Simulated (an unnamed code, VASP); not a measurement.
## Hf19Cl4O36: VASP beside the unnamed code

```
Hf O Cl
1.0
    10.77631    0.00000    0.00000
     5.38815    9.33256    0.00000
     0.00000    0.00000   19.89941
Hf O Cl
19 36 4
Cartesian
  10.7763 2.0739 3.2332
  3.5921 2.0739 3.2332
  7.1842 2.0739 3.2332
  12.5724 5.1848 3.2332
  5.3882 5.1848 3.2332
  8.9803 5.1848 3.2332
  14.3684 8.2956 3.2332
  7.1842 8.2956 3.2332
  10.7763 8.2956 3.2332
  -0.0235 0.0155 6.0724
  3.6206 0.0304 6.0643
  7.1812 -0.0055 6.0734
  1.7971 3.1193 6.0592
  5.3558 3.0760 6.0721
  9.0228 3.0624 6.0616
  3.5873 6.2125 6.0719
  7.1937 6.3910 6.0556
  10.7851 6.2202 6.0778
  7.0975 3.7576 9.3734
  3.5499 4.1501 6.7661
  7.1039 3.7691 7.2391
  10.8044 4.1358 6.8001
  5.3883 7.2903 6.8433
  9.0008 7.3444 6.7583
  12.5678 7.2372 6.8584
  1.7927 1.0395 6.8208
  5.3554 1.0142 6.8048
  9.0208 1.0154 6.7973
  0.0000 0.0000 3.9665
  3.5921 0.0000 3.9665
  7.1842 0.0000 3.9665
  1.7960 3.1108 3.9665
  5.3881 3.1108 3.9665
  8.9803 3.1108 3.9665
  3.5921 6.2217 3.9665
  7.1842 6.2217 3.9665
  10.7763 6.2217 3.9665
  10.7683 2.0766 5.3153
  3.5919 2.0783 5.3138
  7.1879 2.0984 5.3205
  12.5633 5.2119 5.3087
  5.4958 5.1536 5.3951
  8.8616 5.1352 5.4119
  14.3527 8.2797 5.3245
  7.1680 8.3023 5.3129
  10.8149 8.2909 5.3117
  12.5724 7.2587 2.5000
  5.3882 7.2587 2.5000
  8.9803 7.2587 2.5000
  8.9803 1.0369 2.5000
  1.7960 1.0369 2.5000
  5.3881 1.0369 2.5000
  10.7763 4.1478 2.5000
  3.5921 4.1478 2.5000
  7.1842 4.1478 2.5000
  4.8824 4.5123 9.4782
  7.3146 1.3885 9.3565
  8.7454 5.4798 9.0530
  7.5256 3.8506 11.7098
```

Alike in both runs: task single point; functional RPBE; k mesh 1 × 1 × 1; occupations gaussian, width 0.03 eV; no spin polarisation.

|  | VASP | unnamed code |
| --- | --- | --- |
| version | VASP 6.6.1 | unnamed code |
| potentials or method | VASP PAW PBE potentials, release 64 (Hf_pv, O, Cl) | scalar-relativistic, plane waves, PAW |
| plane-wave cutoff (eV) | 520 | 420 |
| valence electrons in the cell | 434 | 738 |

The unnamed code gave:

| Item | Value |
| --- | --- |
| rms of the force components (eV/Å) | 0.219 |

Q: What did VASP give for the same quantities?

A: rms of the force components (eV/Å): 0.196.

VASP's potentials were made for PBE, not for RPBE. VASP's potentials hold 434 valence electrons a cell and the unnamed code's 738, so a difference there can come from the potentials and not from the codes.

Spin-orbit coupling is off throughout.

Run times:

- unnamed code: 16 s of wall time on 1 NVIDIA H100 GPU, with 5 threads of an AMD EPYC 7R13 (Zen 3).

Each time is that of a single run on a host shared with other jobs, which can slow it. A time includes anything else that the run computed. The unnamed code was a development build. These times show the scale of the cost.
